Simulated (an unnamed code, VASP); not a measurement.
# One calculation of MoSe2, two programs

The input INCAR:

```
SYSTEM = MoSe2
PREC = Accurate
ENCUT = 400
EDIFF = 1E-6
ISMEAR = 0
SIGMA = 0.02
LREAL = .FALSE.
LASPH = .TRUE.
NELM = 120
ALGO = Normal
ISIF = 2
LWAVE = .FALSE.
LCHARG = .FALSE.
LDIPOL = .TRUE.
IDIPOL = 3
DIPOL = 0.5 0.5 0.500
GGA = PE
IVDW = 12
NBANDS = 20
GGA_COMPAT = .FALSE.
NELMDL = -8
```

Contents of KPOINTS:

```
Automatic mesh
0
G
  9 9 1
  0 0 0
```

The input POSCAR:

```
MoSe2
1.0
    3.3260000000      0.0000000000      0.0000000000
   -1.6630000000      2.8804004930      0.0000000000
    0.0000000000      0.0000000000     32.6832869434
Se Mo
2 1
Direct
    0.3333333333      0.6666666667      0.4478518402
    0.3333333333      0.6666666667      0.5521253181
    0.0000000000      0.0000000000      0.4999876323
```

Input for the unnamed code:

```yaml
crystal:
  lattice:
    - [3.326, 0.0, 0.0]
    - [-1.663, 2.880400493, 0.0]
    - [0.0, 0.0, 32.6832869434]
  atoms:
    - { symbol: Se, position: [0.3333333333, 0.6666666667, 0.4478518402] }
    - { symbol: Mo, position: [0.0, 0.0, 0.4999876323] }
    - { symbol: Se, position: [0.3333333333, 0.6666666667, 0.5521253181] }
  periodic: [true, true, false]
basis:
  ecutwfc: 420
kpoints:
  mp_grid: { grid: [9, 9, 1] }
hamiltonian:
  xc: pbe
  pseudopotentials: { kind: paw, paw: { folder: soft_1 } }
  dispersion: d3bj
scf:
  occupations: { method: gaussian, width: 0.02 }
output:
  forces: true
  stress: true
  eigenvalues: true
```

Alike in both runs: task single point; functional PBE; dispersion D3(BJ); k mesh 9 × 9 × 1; occupations gaussian, width 0.02 eV; no spin polarisation.

|  | VASP | unnamed code |
| --- | --- | --- |
| version | VASP 6.6.1 | unnamed code |
| potentials or method | VASP PAW PBE potentials, release 64 (Se, Mo_sv), cutoff 400 eV | scalar-relativistic, plane waves, PAW |
| valence electrons in the cell | 26 | 46 |

```tsv
	VASP	unnamed code	unnamed code less VASP
gap on the k mesh at the Fermi level (eV)	1.47	1.47	0.000
least direct gap on the mesh (eV)	1.47	1.47	0.000
rms of the force components (eV/Å)	0.305	0.321	+0.0165
```

VASP's potentials hold 26 valence electrons a cell and the unnamed code's 46, so a difference there can come from the potentials and not from the codes. The unnamed code's warnings: structure snapped to symmetry.

Run times:

- unnamed code: 11 s of wall time on 2 threads of an Arm Neoverse N1, started by `dft run input.yaml --threads 2 --pin off --max-ram 6144MiB --backend cpu --events-out ev --progress --plain --runs-dir out`.

Each run was timed once on a host shared with other jobs, which can slow it. A time includes anything else that the run computed. The unnamed code was a development build.
